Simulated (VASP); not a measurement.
# Cd3SeS2 in VASP: a series of runs

Runs on Cd3SeS2. Level: PBE. Tasks: single point.

Everything below comes from runs of VASP 6.6.1. Logs are shortened: lines on timing, memory, paths and dates and some standing lists are left out, and cuts for length are marked.

## 1. The cell of the first run

The structure is orthorhombic, space group Cmc2_1 (No. 36). The conventional cell has a = 12.775 Å, b = 7.373 Å, c = 6.934 Å, α = 90.00°, β = 90.00°, γ = 90.00°. Cd (site symmetry 1) has 3 S at 2.57 Å and 1 Se at 2.68 Å within 3.4 Å. Within 3.4 Å of Cd (site symmetry m) lie 2 S at 2.57 Å and 2 Se at 2.68 Å. Se (site symmetry m) has 4 Cd at 2.68 Å within 3.5 Å. Within 3.4 Å of S (site symmetry 1) lie 4 Cd at 2.57 Å.

## 2. Single point, PBE

INCAR reads:

```
SYSTEM = Cd3SeS2
  PREC = Accurate
  ENCUT = 520
  EDIFF = 1E-6
  ISMEAR = 0
  SIGMA = 0.02
  LREAL = .FALSE.
  LASPH = .TRUE.
  NELM = 80
  ALGO = Normal
  ISIF = 2
  LWAVE = .FALSE.
  LCHARG = .FALSE.
  GGA = PE
  NBANDS = 66
```

KPOINTS reads:

```
Automatic mesh
0
G
  6 6 4
  0 0 0
```

POSCAR reads:

```
Cd3SeS2
1.0
    6.3875253713     -3.6865518664      0.0000000000
    6.3875253713      3.6865518664      0.0000000000
    0.0000000000      0.0000000000      6.9342861867
Cd Se S
6 2 4
Direct
    0.4898470179      0.1665025558      0.1296278939
    0.5101529821      0.8334974442      0.6296278939
    0.8228938347      0.1771061653      0.6138683906
    0.1771061653      0.8228938347      0.1138683906
    0.8334974442      0.5101529821      0.1296278939
    0.1665025558      0.4898470179      0.6296278939
    0.8300854871      0.1699145129      1.0002503110
    0.1699145129      0.8300854871      0.5002503110
    0.4965008334      0.1667300432      0.5008127553
    0.5034991666      0.8332699568      0.0008127553
    0.8332699568      0.5034991666      0.5008127553
    0.1667300432      0.4965008334      0.0008127553
```

Potentials or basis: VASP PAW PBE potentials, release 64 (Cd, Se, S).

Launch:

```console
$ cat potpaw_PBE.64/Cd/POTCAR potpaw_PBE.64/Se/POTCAR potpaw_PBE.64/S/POTCAR > POTCAR
$ mpirun -np 1 vasp_std > vasp.out
```

OUTCAR:

```text
SYSTEM = Cd3SeS2
   PREC = Accurate
   ENCUT = 520
   EDIFF = 1E-6
   ISMEAR = 0
   LREAL = .FALSE.
   LASPH = .TRUE.
   NELM = 80
   ISIF = 2
   GGA = PE

 ion  position               nearest neighbor table
   1  0.490  0.167  0.130-  12 2.57  10 2.57   9 2.57   7 2.68
   2  0.510  0.833  0.630-  11 2.57   9 2.57  10 2.57   8 2.68
   3  0.823  0.177  0.614-   9 2.57  11 2.57   8 2.68   7 2.68
   4  0.177  0.823  0.114-  10 2.57  12 2.57   7 2.68   8 2.68
   5  0.833  0.510  0.130-  10 2.57  12 2.57  11 2.57   7 2.68
   6  0.167  0.490  0.630-   9 2.57  11 2.57  12 2.57   8 2.68
   7  0.830  0.170  0.000-   1 2.68   5 2.68   4 2.68   3 2.68
   8  0.170  0.830  0.500-   2 2.68   6 2.68   3 2.68   4 2.68
   9  0.497  0.167  0.501-   6 2.57   3 2.57   2 2.57   1 2.57
  10  0.503  0.833  0.001-   5 2.57   4 2.57   1 2.57   2 2.57
  11  0.833  0.503  0.501-   2 2.57   3 2.57   6 2.57   5 2.57
  12  0.167  0.497  0.001-   1 2.57   4 2.57   5 2.57   6 2.57

  LATTYP: Found a base centered orthorhombic cell.
 ALAT       =     7.3731037328
 B/A-ratio  =     1.7326557723
 C/A-ratio  =     0.9404840130

  Lattice vectors:

 A1 = (  -6.3875253713,  -3.6865518664,   0.0000000000)
 A2 = (   6.3875253713,  -3.6865518664,   0.0000000000)
 A3 = (   0.0000000000,   0.0000000000,   6.9342861867)

Analysis of symmetry for initial positions (statically):
=====================================================================
 Subroutine PRICEL returns:
 Original cell was already a primitive cell.

 Routine SETGRP: Setting up the symmetry group for a
 base centered orthorhombic supercell.

 Subroutine GETGRP returns: Found  4 space group operations
 (whereof  2 operations were pure point group operations)
 out of a pool of  8 trial point group operations.

The static configuration has the point symmetry C_1h.
 The point group associated with its full space group is C_2v.

Analysis of symmetry for dynamics (positions and initial velocities):
=====================================================================
 Subroutine PRICEL returns:
 Original cell was already a primitive cell.

 Routine SETGRP: Setting up the symmetry group for a
 base centered orthorhombic supercell.

 Subroutine GETGRP returns: Found  4 space group operations
 (whereof  2 operations were pure point group operations)
 out of a pool of  8 trial point group operations.

The dynamic configuration has the point symmetry C_1h.
 The point group associated with its full space group is C_2v.

 Subroutine INISYM returns: Found  4 space group operations
[... 130 lines left out ...]
   EMIN   =  10.00;   EMAX   =-10.00  energy-range for DOS
   EFERMI =   0.00;   METHOD = LEGACY
   ISMEAR =     0;   SIGMA  =   0.02  broadening in eV -4-tet -1-fermi 0-gaus
   EFERMI_NEDOS =   21; number of points for ismear=-14 and -15
   IALGO  =     38    algorithm
   IMIX   =      4    mixing-type and parameters
     AMIX     =   0.40;   BMIX     =  1.00
     AMIX_MAG =   1.60;   BMIX_MAG =  1.00
  volume/ion in A,a.u.               =      27.21       183.65
  Fermi-wavevector in a.u.,A,eV,Ry     =   1.132108  2.139374 17.438157  1.281668
  Thomas-Fermi vector in A             =   2.268808
   LORBIT       =      0    0 simple, 1 ext, 2 COOP (PROOUT), +10 PAW based schemes
   GGA     = PE    functional components
   LHFCALC =     F    Hartree Fock is set to
   AEXX    =    0.0000 exact exchange contribution
   IVDW    =     0    specifies the selected vdW correction
   LEPSILON=     F    determine dielectric tensor
   LRPA    =     F    only Hartree local field effects (RPA)
 non-spin polarized calculation
 Gauss-broadening in eV      SIGMA  =   0.02
  energy-cutoff  :      520.00
  volume of cell :      326.58
 maximum number of plane-waves:      8846
   NGX = 27   NGY = 27   NGZ = 25

 number of electron     107.9999986 magnetization

 Free energy of the ion-electron system (eV)
  ---------------------------------------------------
  ext. energy  EPLUGINS =         0.00000000
  ---------------------------------------------------
  free energy    TOTEN  =       -35.56467394 eV

  energy without entropy =      -35.56467394  energy(sigma->0) =      -35.56467394

 E-fermi :   0.8820     XC(G=0):  -8.8273

 val. band max:        0.7813379005   @ k =   0.0000   0.0000   0.0000
 cond. band min:       1.6929875977   @ k =   0.0000   0.0000   0.0000
 fundamental gap:      0.9116496972
 Fermi energy:         0.8820070516

 k-point     1 :       0.0000    0.0000    0.0000
  band No.  band energies     occupation
      1     -11.3846      2.00000
      2     -11.0152      2.00000
      3     -10.9405      2.00000
      4     -10.9403      2.00000
      5     -10.9329      2.00000
      6     -10.9303      2.00000
[... 1645 lines left out ...]
     65       6.4127      0.00000
     66       6.4710      0.00000

 [... further k-points ...]

------------------------ aborting loop because EDIFF is reached ----------------------------------------

  FORCE on cell =-STRESS in cart. coord.  units (eV):
  Direction    XX          YY          ZZ          XY          YZ          ZX
  --------------------------------------------------------------------------------------
  -------------------------------------------------------------------------------------
  Total        0.5348142      0.5486712      0.5932946      0.0000000      0.0000000      0.0000000
  in kB        2.6237882      2.6917701      2.9106918      0.0000000      0.0000000      0.0000000
  external PRESSURE =       2.7420833 kB  Pullay stress =       0.0000000 kB

 VOLUME and BASIS-vectors are now :
 -----------------------------------------------------------------------------
  energy-cutoff  :      520.00
  volume of cell :      326.58
      direct lattice vectors                 reciprocal lattice vectors
     6.387525371 -3.686551866  0.000000000     0.078277576 -0.135628093  0.000000000
     6.387525371  3.686551866  0.000000000     0.078277576  0.135628093  0.000000000
     0.000000000  0.000000000  6.934286187     0.000000000  0.000000000  0.144210950

 POSITION                                       TOTAL-FORCE (eV/Angst)
 -----------------------------------------------------------------------------------
      4.19245     -1.19203      0.89888         0.000828     -0.002592     -0.000915
      8.58260      1.19203      4.36602        -0.000828      0.002592     -0.000915
      6.38753     -2.38073      4.25674         0.000000     -0.000249     -0.007662
      6.38753      2.38073      0.78960         0.000000      0.000249     -0.007662
      8.58260     -1.19203      0.89888        -0.000828     -0.002592     -0.000915
      4.19245      1.19203      4.36602         0.000828      0.002592     -0.000915
      6.38753     -2.43375      0.00174         0.000000     -0.004074      0.007119
      6.38753      2.43375      3.46888         0.000000      0.004074      0.007119
      4.23640     -1.21572      3.47278         0.000593     -0.003665      0.001187
      8.53865      1.21572      0.00564        -0.000593      0.003665      0.001187
      8.53865     -1.21572      3.47278        -0.000593     -0.003665      0.001187
      4.23640      1.21572      0.00564         0.000593      0.003665      0.001187
 -----------------------------------------------------------------------------------
    total drift:                                0.000000     -0.000000      0.002143

  FREE ENERGIE OF THE ION-ELECTRON SYSTEM (eV)
  ---------------------------------------------------
  free  energy   TOTEN  =       -35.5646739359 eV

  energy  without entropy=      -35.5646739359  energy(sigma->0) =      -35.56467394
```

Wall time 14 min (1 thread of Intel Xeon 6975P-C (Granite Rapids), shared host); peak memory 0.83 GiB.

Results:

- Free energy: -35.5647 eV
- Pressure: 0.3 GPa
- Largest force: 0.008 eV/Å
- Band gap on the k mesh: 0.91 eV

Forces in eV/Å, atoms in the order of the input:
```
Cd   0.001 -0.003 -0.001
Cd  -0.001  0.003 -0.001
Cd   0.000  0.000 -0.008
Cd   0.000  0.000 -0.008
Cd  -0.001 -0.003 -0.001
Cd   0.001  0.003 -0.001
Se   0.000 -0.004  0.007
Se   0.000  0.004  0.007
S    0.001 -0.004  0.001
S   -0.001  0.004  0.001
S   -0.001 -0.004  0.001
S    0.001  0.004  0.001
```

Levels at points of the mesh, in eV from the valence-band top:
```csv
k point,band 52,band 53,band 54,band 55,band 56,band 57
"(0.00, 0.00, 0.00)",-0.03,0.00,0.00,0.91,2.52,4.58
"(0.50, 0.00, 0.00)",-0.64,-0.56,-0.48,3.11,3.15,3.43
"(0.50, 0.50, 0.00)",-0.63,-0.53,-0.44,3.08,3.17,3.43
"(0.00, 0.00, 0.50)",-0.35,-0.35,-0.35,2.59,2.59,4.04
"(0.50, 0.00, 0.50)",-0.99,-0.94,-0.94,3.25,3.25,3.81
"(0.50, 0.50, 0.50)",-1.09,-0.90,-0.90,3.25,3.25,3.81
```

## 3. Single point, PBE

INCAR reads:

```
  PREC = Accurate
  ENCUT = 520
  EDIFF = 1E-6
  ISMEAR = 0
  SIGMA = 0.1
  LREAL = F
  LASPH = T
  NELM = 60
  ALGO = Normal
  ISIF = 2
  LWAVE = F
  LCHARG = F
  GGA = PE
  NBANDS = 66
```

KPOINTS reads:

```
Automatic mesh
0
Gamma
  2 2 2
```

POSCAR reads:

```
Cd3SeS2
1.0
    0.0030533558     -0.0004171770     -6.9242010323
    0.0016127714      7.3791991664      0.0004384440
    6.3851347472     -3.6881481445     -0.0029878997
Cd Se S
6 2 4
Direct
    0.8702354233      0.1661456159      0.6563089108
    0.3705530762      0.8342212368      0.3437709842
    0.3862968530      0.1780570060      0.0003941651
    0.8864490211      0.8219331813      1.0001290979
    0.8706059295      0.5097766080      0.3437235952
    0.3705109518      0.4899969147      0.6559928876
    0.9993716153      0.1691633790     -0.0000566171
    0.4993664063      0.8304724419     -0.0002981870
    0.4990071586      0.1670981757      0.6632609057
    0.9991789105      0.8330141984      0.3369457158
    0.4992187872      0.5040711296      0.3366811725
    0.9992058675      0.4960501127      0.6631473692
```

Potentials or basis: VASP PAW PBE potentials, release 64 (Cd, Se, S).

Launch:

```console
$ cat potpaw_PBE.64/Cd/POTCAR potpaw_PBE.64/Se/POTCAR potpaw_PBE.64/S/POTCAR > POTCAR
$ mpirun -np 1 vasp_std > vasp.out
```

Run time: 2.9 min. Hardware: 1 thread of AMD EPYC 9R45 (Zen 5), shared host; peak memory 0.46 GiB.

It converged, with:

```yaml
Free_energy: -35.4687 eV
Pressure: 0.3 GPa
Largest_force: 0.019 eV/Å
Band_gap_on_the_k_mesh: 0.91 eV
```

Forces on the atoms (eV/Å):
```
Cd   0.008  0.000 -0.006
Cd  -0.007 -0.004  0.000
Cd  -0.004 -0.014  0.007
Cd  -0.002  0.016  0.011
Cd  -0.008  0.001 -0.002
Cd   0.010  0.001 -0.002
Se   0.000 -0.001 -0.003
Se   0.000  0.005 -0.009
S   -0.001  0.004  0.000
S    0.001 -0.006  0.001
S    0.002  0.002  0.000
S    0.000 -0.005  0.003
```

Levels at points of the mesh, in eV from the valence-band top:
| k point | band 50 | band 51 | band 52 | band 53 | band 54 | band 55 | band 56 | band 57 | band 58 | band 59 |
| --- | --- | --- | --- | --- | --- | --- | --- | --- | --- | --- |
| (0.00, 0.00, 0.00) | -0.70 | -0.67 | -0.03 | 0.00 | 0.00 | 0.91 | 2.50 | 4.58 | 4.58 | 4.77 |
| (0.50, 0.00, 0.00) | -0.86 | -0.35 | -0.35 | -0.35 | -0.35 | 2.58 | 2.58 | 4.04 | 4.04 | 4.11 |
| (0.00, 0.50, 0.00) | -0.70 | -0.65 | -0.64 | -0.55 | -0.48 | 3.12 | 3.16 | 3.43 | 3.65 | 4.20 |
| (0.50, 0.50, 0.00) | -1.16 | -0.98 | -0.98 | -0.93 | -0.93 | 3.25 | 3.26 | 3.81 | 3.81 | 3.93 |
| (0.00, 0.00, 0.50) | -0.78 | -0.69 | -0.62 | -0.53 | -0.43 | 3.08 | 3.17 | 3.44 | 3.67 | 4.13 |
| (0.50, 0.00, 0.50) | -1.17 | -1.08 | -1.08 | -0.89 | -0.89 | 3.25 | 3.25 | 3.81 | 3.81 | 3.93 |
| (0.00, 0.50, 0.50) | -0.69 | -0.66 | -0.64 | -0.55 | -0.48 | 3.12 | 3.16 | 3.43 | 3.66 | 4.20 |
| (0.50, 0.50, 0.50) | -1.16 | -0.99 | -0.98 | -0.93 | -0.93 | 3.25 | 3.26 | 3.81 | 3.81 | 3.92 |

Caveat: the k points lie up to 0.49 Å⁻¹ apart.

## 4. Single point, PBE

This run uses another cell than the first one, of 27.54 Å³/atom.

INCAR reads:

```
SYSTEM = Cd3SeS2
PREC     = Accurate       ! precision mode
ENCUT    = 500            ! plane-wave cutoff, eV
EDIFF    = 1E-6           ! SCF threshold, eV
ISMEAR   = 0              ! smearing method
SIGMA    = 0.1            ! smearing width, eV
LREAL    = .FALSE.        ! projectors in reciprocal space
LASPH    = .TRUE.         ! aspherical terms in the spheres
NELM     = 120            ! most SCF steps
ALGO     = Normal         ! electronic algorithm
ISIF     = 2              ! what is computed and relaxed
LWAVE    = .FALSE.        ! write WAVECAR
LCHARG   = .FALSE.        ! write CHGCAR
GGA      = PE             ! functional
NBANDS   = 66             ! bands
GGA_COMPAT= .FALSE.
```

KPOINTS reads:

```
regular mesh
0
G
  3 3 4
  0 0 0
```

POSCAR reads:

```
Cd3SeS2
1.0
    6.4110317932     -3.7010474293      0.0000000000
    6.4110317932      3.7010474293      0.0000000000
    0.0000000000      0.0000000000      6.9632668725
Cd Se S
6 2 4
Direct
    0.4886889711      0.1666181644      0.1301529494
    0.5113110289      0.8333818356      0.6301529494
    0.8220328657      0.1779671343      0.6138071262
    0.1779671343      0.8220328657      0.1138071262
    0.8333818356      0.5113110289      0.1301529494
    0.1666181644      0.4886889711      0.6301529494
    0.8290845921      0.1709154079      0.9997027227
    0.1709154079      0.8290845921      0.4997027227
    0.4959826691      0.1666520495      0.5005921261
    0.5040173309      0.8333479505      0.0005921261
    0.8333479505      0.5040173309      0.5005921261
    0.1666520495      0.4959826691      0.0005921261
```

Launch:

```console
$ cat potpaw_PBE.64/Cd/POTCAR potpaw_PBE.64/Se/POTCAR potpaw_PBE.64/S/POTCAR > POTCAR
$ mpirun -np 1 vasp_std > vasp.out
```

Run time: 6.1 min. Hardware: 1 thread of Oxide Virtual Turin-like, shared host; peak memory 0.48 GiB.

The run converged. Its results:

```yaml
Free_energy: -35.5514 eV
Pressure: -0.3 GPa
Largest_force: 0.060 eV/Å
Band_gap_on_the_k_mesh: 0.88 eV
```

Forces in eV/Å, atoms in the order of the input:
```
Cd   0.036 -0.023 -0.018
Cd  -0.036  0.023 -0.018
Cd   0.000 -0.048 -0.019
Cd   0.000  0.048 -0.019
Cd  -0.036 -0.023 -0.018
Cd   0.036  0.023 -0.018
Se   0.000 -0.044  0.042
Se   0.000  0.044  0.042
S    0.020 -0.017  0.006
S   -0.020  0.017  0.006
S   -0.020 -0.017  0.006
S    0.020  0.017  0.006
```

Stress tensor (GPa, compression positive):
```
-0.34  0.00  0.00
 0.00 -0.36  0.00
 0.00  0.00 -0.26
```

Levels at points of the mesh, in eV from the valence-band top:
| k point | band 52 | band 53 | band 54 | band 55 | band 56 | band 57 |
| --- | --- | --- | --- | --- | --- | --- |
| (0.00, 0.00, 0.00) | -0.04 | 0.00 | 0.00 | 0.88 | 2.51 | 4.58 |
| (0.00, 0.00, 0.50) | -0.34 | -0.34 | -0.34 | 2.56 | 2.56 | 4.00 |

## 5. The runs side by side

```tsv
cell	k mesh	cutoff (eV)	smearing	gap on the mesh (eV)	pressure (GPa)	largest force (eV/Å)
a = 7.375, b = 7.375, c = 6.934 Å, angles 90.0, 90.0, 60.0°, 12 atoms, atomic positions A	6 × 6 × 4	520	gaussian 0.02 eV	0.91	0.3	0.01
a = 6.924, b = 7.379, c = 7.374 Å, angles 120.0, 90.0, 90.0°, 12 atoms, atomic positions B	2 × 2 × 2	520	gaussian 0.1 eV	0.91	0.3	0.02
a = 7.403, b = 7.403, c = 6.963 Å, angles 90.0, 90.0, 60.0°, 12 atoms, atomic positions C	3 × 3 × 4	500	gaussian 0.1 eV	0.88	-0.3	0.06
```

Alike in all rows: task single point; level PBE; potentials or basis VASP PAW PBE potentials, release 64 (Cd, Se, S); no spin polarisation.

Caveats: some runs use coarse meshes.

Total energies depend on the potentials used, so only differences within one code and one set of settings carry meaning.
